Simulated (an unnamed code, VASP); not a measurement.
NaH in VASP and in the unnamed code

```
Na H
1.0
     1.76296    1.01785    6.10570
    -1.76296    1.01785    6.10570
     0.00000   -2.03570    6.10570
Na H
2 2
Direct
  0.24199 0.24199 0.24199
  0.40634 0.40634 0.40634
  0.01377 0.01377 0.01377
  0.52353 0.52353 0.52353
```

Alike in both runs: task relaxation of cell and atoms; functional PBE; k mesh 6 × 6 × 6; occupations gaussian, width 0.02 eV; no spin polarisation.

|  | VASP | unnamed code |
| --- | --- | --- |
| version | VASP 6.6.1 | unnamed code |
| potentials or method | VASP PAW PBE potentials, release 64 (Na_pv, H) | scalar-relativistic, plane waves, PAW |
| plane-wave cutoff (eV) | 600 | 420 |
| valence electrons in the cell | 16 | 20 |

```tsv
	VASP	unnamed code	unnamed code less VASP
gap on the k mesh at the Fermi level, each at its own relaxed structure (eV)	3.26	3.26	+0.002
relaxed volume (Å³/atom)	16.43	16.43	0.000
relaxed length of the cell vector where the two differ most in proportion (Å)	6.436	6.436	0.0000
```

VASP's potentials hold 16 valence electrons a cell and the unnamed code's 20, so a difference there can come from the potentials and not from the codes.

Noted on VASP's run: the relaxation stopped at its first step, so nothing moved.

Run times:

|  | VASP | unnamed code |
| --- | --- | --- |
| wall time | not given | 3.8 s |
| run on | 1 core | 1 thread |
| processor | Intel Xeon 6975P-C (Granite Rapids) | Intel Xeon 6975P-C (Granite Rapids) |
| launch command | `mpirun -np 1 vasp_std > vasp.out` | `dft run input.yaml --threads 1 --pin off --max-ram 3072MiB --backend cpu --events-out ev --progress --plain --runs-dir out` |

Each run was timed once on a host shared with other jobs, which can slow it. The unnamed code's time covers its whole relaxation, of 2 steps. The unnamed code was a development build.
